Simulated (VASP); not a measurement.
# Ti2SiO4 (Fddd) in VASP: single point with PBE+U

Aim: the single point of Ti2SiO4 with PBE+U.

Everything below comes from runs of VASP 6.6.1. Logs are shortened: lines on timing, memory, paths and dates and some standing lists are left out, and cuts for length are marked.

### 1 The cell of the first run

Symmetry: Fddd, No. 70, orthorhombic system. The conventional cell has a = 5.980 Å, b = 9.713 Å, c = 12.018 Å, α = 90.00°, β = 90.00°, γ = 90.00°. Within 3.1 Å of Ti (site symmetry 2) lie 6 O at 2.25 to 2.40 Å and 1 Si at 3.06 Å. Si (site symmetry 222) has 4 O at 1.65 Å within 2.2 Å. O (site symmetry 1) has 1 Si at 1.65 Å and 3 Ti at 2.25 to 2.40 Å within 2.4 Å.

### 2 Single point, PBE+U, collinear spin

Contents of INCAR:

```
SYSTEM = Ti2SiO4
PREC = Accurate
ENCUT = 520
EDIFF = 1E-6
ISMEAR = -1
SIGMA = 0.1
LREAL = .FALSE.
LASPH = .TRUE.
NELM = 150
ALGO = Normal
ISIF = 2
LWAVE = .FALSE.
LCHARG = .TRUE.
ISPIN = 2
MAGMOM = 1 -1 1 -1 0 0 0 0 0 0 0 0 0 0
LORBIT = 11
LMAXMIX = 4
LDAU = .TRUE.
LDAUTYPE = 2
LDAUL = 2 -1 -1
LDAUU = 6.78 0 0
LDAUJ = 0 0 0
LDAUPRINT = 1
GGA = PE
LVHAR = .TRUE.
NBANDS = 69
KPAR = 4
```

Contents of KPOINTS:

```
Automatic mesh
0
G
  4 4 4
  0 0 0
```

Contents of POSCAR:

```
Ti2SiO4
1.0
   -2.9898947511     -0.0000006916      4.8566617640
    2.9898947511      0.0000006916      4.8566617640
    2.9898961057      6.0090574363      0.0000000000
Ti Si O
4 2 8
Direct
    0.4403713766      0.4403713766      0.2500000000
    0.8096279363      0.8096279363      0.2500000000
    0.5596286234      0.5596286234      0.7500000000
    0.1903720637      0.1903720637      0.7500000000
    0.1249995636      0.1249995636      0.2500000000
    0.8750004364      0.8750004364      0.7500000000
    0.3200369843      0.1440043302      0.1069149584
    0.1440043302      0.3200369843      0.3930850416
    0.2490805782      0.7868766968      0.3930847435
    0.7868766968      0.2490805782      0.1069152565
    0.6799630157      0.8559956698      0.8930850416
    0.8559956698      0.6799630157      0.6069149584
    0.7509194218      0.2131233032      0.6069152565
    0.2131233032      0.7509194218      0.8930847435
```

Potentials or basis: VASP PAW PBE potentials, release 64 (Ti_sv, Si, O).

Launch:

```
$ cat potpaw_PBE.64/Ti_sv/POTCAR potpaw_PBE.64/Si/POTCAR potpaw_PBE.64/O/POTCAR > POTCAR
$ mpirun -np 4 vasp_std > vasp.out
```

OUTCAR:

```text
SYSTEM = Ti2SiO4
   PREC = Accurate
   ENCUT = 520
   EDIFF = 1E-6
   ISMEAR = -1
   LREAL = .FALSE.
   LASPH = .TRUE.
   NELM = 150
   ISIF = 2
   ISPIN = 2
   LORBIT = 11
   GGA = PE

 ion  position               nearest neighbor table
   1  0.440  0.440  0.250-  13 2.25  14 2.25   9 2.33  10 2.33   7 2.40   8 2.40
   2  0.810  0.810  0.250-  11 2.25  12 2.25   7 2.33   8 2.33   9 2.40  10 2.40
   3  0.560  0.560  0.750-   9 2.25  10 2.25  13 2.33  14 2.33  11 2.40  12 2.40
   4  0.190  0.190  0.750-   7 2.25   8 2.25  11 2.33  12 2.33  13 2.40  14 2.40
   5  0.125  0.125  0.250-   7 1.65   8 1.65   9 1.65  10 1.65
   6  0.875  0.875  0.750-  11 1.65  12 1.65  13 1.65  14 1.65
   7  0.320  0.144  0.107-   5 1.65   4 2.25   2 2.33   1 2.40
   8  0.144  0.320  0.393-   5 1.65   4 2.25   2 2.33   1 2.40
   9  0.249  0.787  0.393-   5 1.65   3 2.25   1 2.33   2 2.40
  10  0.787  0.249  0.107-   5 1.65   3 2.25   1 2.33   2 2.40
  11  0.680  0.856  0.893-   6 1.65   2 2.25   4 2.33   3 2.40
  12  0.856  0.680  0.607-   6 1.65   2 2.25   4 2.33   3 2.40
  13  0.751  0.213  0.607-   6 1.65   1 2.25   3 2.33   4 2.40
  14  0.213  0.751  0.893-   6 1.65   1 2.25   3 2.33   4 2.40

  LATTYP: Found a face centered orthorhombic cell.
 ALAT       =     5.9797895022
 B/A-ratio  =     1.6243587712
 C/A-ratio  =     2.0097887200

  Lattice vectors:

 A1 = (  -0.0000013546,  -6.0090567447,   4.8566617640)
 A2 = (   2.9898933965,  -6.0090560531,   0.0000000000)
 A3 = (   2.9898947511,   0.0000006916,   4.8566617640)

Analysis of symmetry for initial positions (statically):
=====================================================================
 Subroutine PRICEL returns:
 Original cell was already a primitive cell.

 Routine SETGRP: Setting up the symmetry group for a
 face centered orthorhombic supercell.

 Subroutine GETGRP returns: Found  8 space group operations
 (whereof  2 operations were pure point group operations)
 out of a pool of  8 trial point group operations.

The static configuration has the point symmetry S_2 .
 The point group associated with its full space group is D_2h.

Analysis of symmetry for dynamics (positions and initial velocities):
=====================================================================
 Subroutine PRICEL returns:
 Original cell was already a primitive cell.

 Routine SETGRP: Setting up the symmetry group for a
 face centered orthorhombic supercell.

 Subroutine GETGRP returns: Found  8 space group operations
 (whereof  2 operations were pure point group operations)
 out of a pool of  8 trial point group operations.

The dynamic configuration has the point symmetry S_2 .
 The point group associated with its full space group is D_2h.

Analysis of structural, dynamic, and magnetic symmetry:
=====================================================================
 Subroutine PRICEL returns:
 Original cell was already a primitive cell.

 Routine SETGRP: Setting up the symmetry group for a
 face centered orthorhombic supercell.

 Subroutine GETGRP returns: Found  8 space group operations
 (whereof  2 operations were pure point group operations)
 out of a pool of  8 trial point group operations.

The overall configuration has the point symmetry S_2 .
 The point group associated with its full space group is D_2h.

 Subroutine INISYM returns: Found  8 space group operations
 (whereof  2 operations are pure point group operations),
 and found     1 'primitive' translations

----------------------------------------------------------------------------------------

                                     Primitive cell

  volume of cell :     174.5139

  direct lattice vectors                    reciprocal lattice vectors
    -2.989894751 -0.000000692  4.856661764    -0.167229986  0.083207772  0.102951374
     2.989894751  0.000000692  4.856661764     0.167229986 -0.083207772  0.102951374
     2.989896106  6.009057436  0.000000000    -0.000000038  0.166415470  0.000000000

  length of vectors
     5.703212613  5.703212613  6.711799311     0.213280067  0.213280067  0.166415470

  position of ions in fractional coordinates (direct lattice)
     0.440371377  0.440371377  0.250000000
     0.809627936  0.809627936  0.250000000
     0.559628623  0.559628623  0.750000000
     0.190372064  0.190372064  0.750000000
     0.124999564  0.124999564  0.250000000
     0.875000436  0.875000436  0.750000000
     0.320036984  0.144004330  0.106914958
[... 108 lines left out ...]
     AMIX     =   0.40;   BMIX     =  1.00
     AMIX_MAG =   1.60;   BMIX_MAG =  1.00
  volume/ion in A,a.u.               =      12.47        84.12
  Fermi-wavevector in a.u.,A,eV,Ry     =   1.377662  2.603403 25.823202  1.897952
  Thomas-Fermi vector in A             =   2.502794
   LORBIT       =     11    0 simple, 1 ext, 2 COOP (PROOUT), +10 PAW based schemes
 LDA+U is selected, type is set to LDAUTYPE =  2
   angular momentum for each species LDAUL =     2   -1   -1
   U (eV)           for each species LDAUU =   6.8  0.0  0.0
   J (eV)           for each species LDAUJ =   0.0  0.0  0.0
   GGA     = PE    functional components
   LHFCALC =     F    Hartree Fock is set to
   AEXX    =    0.0000 exact exchange contribution
   IVDW    =     0    specifies the selected vdW correction
   LEPSILON=     F    determine dielectric tensor
   LRPA    =     F    only Hartree local field effects (RPA)
 spin polarized calculation
  energy-cutoff  :      520.00
  volume of cell :      174.51
 maximum number of plane-waves:      4721
   NGX = 21   NGY = 21   NGZ = 25

 number of electron     103.9999989 magnetization      -0.0000001

atom =   1  type =  1  l = 2

 onsite density matrix

spin component  1
[... 116 lines left out ...]
  o =  0.0101  v = -0.8378  0.0000 -0.1063  0.0000 -0.5355  0.0000  0.0000  0.0000  0.0000  0.0000      0.0000  0.0000  0.0000  0.0000  0.0000  0.0000  0.0000  0.0000  0.0000  0.0000
  o =  0.0120  v =  0.0000  0.7848  0.0000  0.6197  0.0000  0.0000  0.0000  0.0000  0.0000  0.0000      0.0000  0.0000  0.0000  0.0000  0.0000  0.0000  0.0000  0.0000  0.0000  0.0000
  o =  0.0132  v =  0.0000  0.0000  0.0000  0.0000  0.0000  0.0000 -0.7796 -0.0000 -0.6262 -0.0000      0.0000  0.0000  0.0000  0.0000  0.0000  0.0000  0.0000  0.0000  0.0000  0.0000
  o =  0.0194  v = -0.0803 -0.0000 -0.9462  0.0000  0.3134  0.0000  0.0000  0.0000  0.0000  0.0000      0.0000  0.0000  0.0000  0.0000  0.0000  0.0000  0.0000  0.0000  0.0000  0.0000
  o =  0.0296  v = -0.0000  0.6197 -0.0000 -0.7848  0.0000  0.0000  0.0000  0.0000  0.0000  0.0000      0.0000  0.0000  0.0000  0.0000  0.0000  0.0000  0.0000  0.0000  0.0000  0.0000
  o =  0.0347  v =  0.0000  0.0000  0.0000  0.0000  0.0000 -0.0000  0.6262  0.0000 -0.7796  0.0000      0.0000  0.0000  0.0000  0.0000  0.0000  0.0000  0.0000  0.0000  0.0000  0.0000
  o =  0.0490  v = -0.5400 -0.0000  0.3055  0.0000  0.7842  0.0000  0.0000  0.0000  0.0000  0.0000      0.0000  0.0000  0.0000  0.0000  0.0000  0.0000  0.0000  0.0000  0.0000  0.0000
  o =  0.0541  v =  0.0000  0.0000  0.0000  0.0000  0.0000  0.5986  0.0000 -0.1192 -0.0000 -0.7922      0.0000  0.0000  0.0000  0.0000  0.0000  0.0000  0.0000  0.0000  0.0000  0.0000
  o =  0.8569  v =  0.0000  0.0000  0.0000  0.0000  0.0000  0.2272 -0.0000  0.9735  0.0000  0.0252      0.0000  0.0000  0.0000  0.0000  0.0000  0.0000  0.0000  0.0000  0.0000  0.0000
  o =  0.8675  v =  0.0000  0.0000  0.0000  0.0000  0.0000 -0.7682  0.0000  0.1951  0.0000 -0.6098      0.0000  0.0000  0.0000  0.0000  0.0000  0.0000  0.0000  0.0000  0.0000  0.0000

 number of electron     103.9999990 magnetization       0.0000000

 Free energy of the ion-electron system (eV)
  ---------------------------------------------------
  ext. energy  EPLUGINS =         0.00000000
  ---------------------------------------------------
  free energy    TOTEN  =      -104.17008562 eV

  energy without entropy =     -104.17006647  energy(sigma->0) =     -104.17007605

 E-fermi :   6.8349     XC(G=0): -10.4886

 val. band max:        5.6771919378   @ k =   0.5000   0.5000   0.0000
 cond. band min:       7.6609316237   @ k =   0.0000   0.0000   0.0000
 fundamental gap:      1.9837396859
 Fermi energy:         6.8348691128

 spin component 1

 k-point     1 :       0.0000    0.0000    0.0000
  band No.  band energies     occupation
      1     -50.6315      1.00000
      2     -50.6279      1.00000
      3     -49.0007      1.00000
      4     -48.9968      1.00000
      5     -27.0190      1.00000
      6     -27.0158      1.00000
[... 1195 lines left out ...]
     63      11.7736      0.00000
     64      11.7736      0.00000
 Fermi energy:         6.8348691128

 spin component 2

 k-point     1 :       0.0000    0.0000    0.0000
  band No.  band energies     occupation
      1     -50.6316      1.00000
      2     -50.6279      1.00000
      3     -49.0007      1.00000
      4     -48.9968      1.00000
      5     -27.0190      1.00000
      6     -27.0158      1.00000
[... 1195 lines left out ...]
     63      11.7736      0.00000
     64      11.7736      0.00000
 [bands above 64 left out]

------------------------ aborting loop because EDIFF is reached ----------------------------------------

  FORCE on cell =-STRESS in cart. coord.  units (eV):
  Direction    XX          YY          ZZ          XY          YZ          ZX
  --------------------------------------------------------------------------------------
  -------------------------------------------------------------------------------------
  Total        1.1769545     -1.1568969     -2.4018896      0.0000000      0.0000000      0.0000000
  in kB       10.8053835    -10.6212385    -22.0512679      0.0000001      0.0000000      0.0000000
  external PRESSURE =      -7.2890410 kB  Pullay stress =       0.0000000 kB

 VOLUME and BASIS-vectors are now :
 -----------------------------------------------------------------------------
  energy-cutoff  :      520.00
  volume of cell :      174.51
      direct lattice vectors                 reciprocal lattice vectors
    -2.989894751 -0.000000692  4.856661764    -0.167229986  0.083207772  0.102951374
     2.989894751  0.000000692  4.856661764     0.167229986 -0.083207772  0.102951374
     2.989896106  6.009057436  0.000000000    -0.000000038  0.166415470  0.000000000

 POSITION                                       TOTAL-FORCE (eV/Angst)
 -----------------------------------------------------------------------------------
      0.74747      1.50226      4.27747         0.000000      0.000000     -0.280882
      0.74747      1.50226      7.86418         0.000000      0.000000      0.280882
      2.24242      4.50679      5.43585         0.000000      0.000000      0.280882
      2.24242      4.50679      1.84915         0.000000      0.000000     -0.280882
      0.74747      1.50226      1.21416         0.000000      0.000000     -0.000000
      2.24242      4.50679      8.49916         0.000000      0.000000     -0.000000
     -0.20665      0.64246      2.25369        -0.082347     -0.163893      0.020699
      1.70160      2.36207      2.25369         0.082347      0.163893      0.020699
      2.78324      2.36207      5.03129        -0.082347      0.163893     -0.020699
     -1.28829      0.64246      5.03129         0.082347     -0.163893     -0.020699
      3.19655      5.36660      7.45963         0.082347      0.163893     -0.020699
      1.28829      3.64699      7.45963        -0.082347     -0.163893     -0.020699
      0.20666      3.64699      4.68203         0.082347     -0.163893      0.020699
      4.27818      5.36660      4.68203        -0.082347      0.163893      0.020699
 -----------------------------------------------------------------------------------
    total drift:                                0.027816      0.002226      0.000000

  FREE ENERGIE OF THE ION-ELECTRON SYSTEM (eV)
  ---------------------------------------------------
  free  energy   TOTEN  =      -104.1700856214 eV

  energy  without entropy=     -104.1700664737  energy(sigma->0) =     -104.17007605

 total charge

# of ion       s       p       d       tot
------------------------------------------
    1        2.101   6.047   1.931  10.080
    2        2.101   6.047   1.931  10.080
    3        2.101   6.047   1.931  10.080
    4        2.101   6.047   1.931  10.080
    5        0.669   0.989   0.000   1.658
    6        0.669   0.989   0.000   1.658
    7        1.552   3.563   0.000   5.116
    8        1.552   3.563   0.000   5.116
    9        1.552   3.563   0.000   5.116
   10        1.552   3.563   0.000   5.116
   11        1.552   3.563   0.000   5.116
   12        1.552   3.563   0.000   5.116
   13        1.552   3.563   0.000   5.116
   14        1.552   3.563   0.000   5.116
--------------------------------------------------
tot         22.162  54.674   7.725  84.561

 magnetization (x)

# of ion       s       p       d       tot
------------------------------------------
    1        0.014   0.011   1.697   1.721
    2       -0.014  -0.011  -1.697  -1.721
    3        0.014   0.011   1.697   1.721
    4       -0.014  -0.011  -1.697  -1.721
    5        0.000   0.000   0.000   0.000
    6        0.000   0.000   0.000   0.000
    7        0.001   0.003   0.000   0.005
    8        0.001   0.003   0.000   0.005
    9       -0.001  -0.003   0.000  -0.005
   10       -0.001  -0.003   0.000  -0.005
   11        0.001   0.003   0.000   0.005
   12        0.001   0.003   0.000   0.005
   13       -0.001  -0.003   0.000  -0.005
   14       -0.001  -0.003   0.000  -0.005
--------------------------------------------------
tot          0.000   0.000   0.000   0.000
```

It took 9.1 min on 4 MPI ranks of Oxide Virtual Turin-like, shared host; peak memory 0.52 GiB.

Results:

```
Free energy                                           : -104.1701 eV
Pressure                                              : -0.7 GPa
Largest force                                         : 0.281 eV/Å
Band gap on the k mesh                                : 1.98 eV (least direct gap 2.24 eV)
Net moment                                            : 0.00 μB per cell
Site moments                                          : Ti +1.72, -1.72 (each value once); Si +0.00; O +0.01, -0.01 (each value once) μB
Valence electrons inside the program's atomic spheres : Ti 10.08; Si 1.66; O 5.12
```

Forces on the atoms (eV/Å):
```
Ti   0.000  0.000 -0.281
Ti   0.000  0.000  0.281
Ti   0.000  0.000  0.281
Ti   0.000  0.000 -0.281
Si   0.000  0.000  0.000
Si   0.000  0.000  0.000
O   -0.082 -0.164  0.021
O    0.082  0.164  0.021
O   -0.082  0.164 -0.021
O    0.082 -0.164 -0.021
O    0.082  0.164 -0.021
O   -0.082 -0.164 -0.021
O    0.082 -0.164  0.021
O   -0.082  0.164  0.021
```

Stress tensor (GPa, compression positive):
```
 1.08  0.00  0.00
 0.00 -1.06  0.00
 0.00  0.00 -2.21
```

Levels at points of the mesh, in eV from the valence-band top:
Spin up:
```tsv
k point	band 50	band 51	band 52	band 53	band 54	band 55
(0.00, 0.00, 0.00)	-0.44	-0.41	-0.26	1.98	3.99	4.62
(0.50, 0.00, 0.00)	-0.35	-0.15	-0.11	3.96	4.22	4.45
(0.50, 0.50, 0.00)	-0.43	-0.18	0.00	4.09	4.13	4.20
(0.00, 0.00, 0.50)	-0.53	-0.25	-0.25	3.52	3.52	4.44
(0.50, 0.50, 0.50)	-0.43	-0.07	-0.07	3.95	3.95	4.76
```
Spin down:
```tsv
k point	band 49	band 50	band 51	band 52	band 53	band 54	band 55	band 56
(0.00, 0.00, 0.00)	-0.91	-0.44	-0.41	-0.26	1.98	3.99	4.62	5.20
(0.50, 0.00, 0.00)	-0.42	-0.42	-0.28	-0.24	3.83	4.29	4.46	4.54
(0.50, 0.50, 0.00)	-0.83	-0.43	-0.18	0.00	4.09	4.13	4.20	4.35
(0.00, 0.00, 0.50)	-0.53	-0.53	-0.25	-0.25	3.52	3.52	4.44	4.44
(0.50, 0.50, 0.50)	-0.43	-0.43	-0.07	-0.07	3.95	3.95	4.76	4.76
```

Eigenvalues of the final occupation matrices:
| site | spin | trace | eigenvalues |
| --- | --- | --- | --- |
| site 1 d | 1 | 1.83 | 0.01 0.03 0.05 0.86 0.87 |
| site 1 d | 2 | 0.12 | 0.01 0.01 0.02 0.03 0.05 |
| site 2 d | 1 | 0.12 | 0.01 0.01 0.02 0.03 0.05 |
| site 2 d | 2 | 1.83 | 0.01 0.03 0.05 0.86 0.87 |
| site 3 d | 1 | 1.83 | 0.01 0.03 0.05 0.86 0.87 |
| site 3 d | 2 | 0.12 | 0.01 0.01 0.02 0.03 0.05 |
| site 4 d | 1 | 0.12 | 0.01 0.01 0.02 0.03 0.05 |
| site 4 d | 2 | 1.83 | 0.01 0.03 0.05 0.86 0.87 |

A k mesh can miss the band edges.
